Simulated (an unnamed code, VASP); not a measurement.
GaO2: VASP beside the unnamed code

```
CELL_PARAMETERS angstrom
4.61608 0.00000 0.00000
0.00000 4.61824 0.00000
0.00000 0.00000 3.05010
ATOMIC_POSITIONS crystal
Ga 0.00000 0.00000 0.50000
Ga 0.50000 0.50000 0.00000
O 0.30258 0.30271 0.50000
O 0.69742 0.69729 0.50000
O 0.19742 0.80271 0.00000
O 0.80258 0.19729 0.00000
```

Alike in both runs: functional PBE; k mesh 6 × 6 × 8; occupations gaussian, width 0.1 eV; collinear spin.

The unnamed code relaxed the structure, and its values are those at the end. VASP's run is a single point on that final structure, the one shown.

|  | VASP | unnamed code |
| --- | --- | --- |
| version | VASP 6.6.1 | unnamed code |
| potentials or method | VASP PAW PBE potentials, release 64 (Ga_d, O), cutoff 520 eV | scalar-relativistic, plane waves, PAW |
| valence electrons in the cell | 50 | 50 |

```tsv
	VASP	unnamed code	unnamed code less VASP
gap on the k mesh at the Fermi level (eV)	none	none	-
pressure (GPa)	0.8	0.1	-0.68
rms of the force components (eV/Å)	0.001	0.008	+0.0064
net moment per atom (μB)	0.33	0.33	0.000
size of the moment on the site where the two differ most (μB)	0.43	0.45	+0.026
```

Site moments also hang on the region over which each program counts them. A gap of «none» marks a metal or a gap that the smearing closes.

Run times:

- unnamed code: 139 s of wall time on 1 thread of an Arm Neoverse V2, started by `dft run input.yaml --threads 1 --pin off --max-ram 2560MiB --backend cpu --events-out ev --progress --plain --runs-dir out`.

Each run was timed once on a shared host, so it is rough. The unnamed code's time covers its whole relaxation, of 9 steps. The unnamed code was a development build. These times show the scale of the cost.
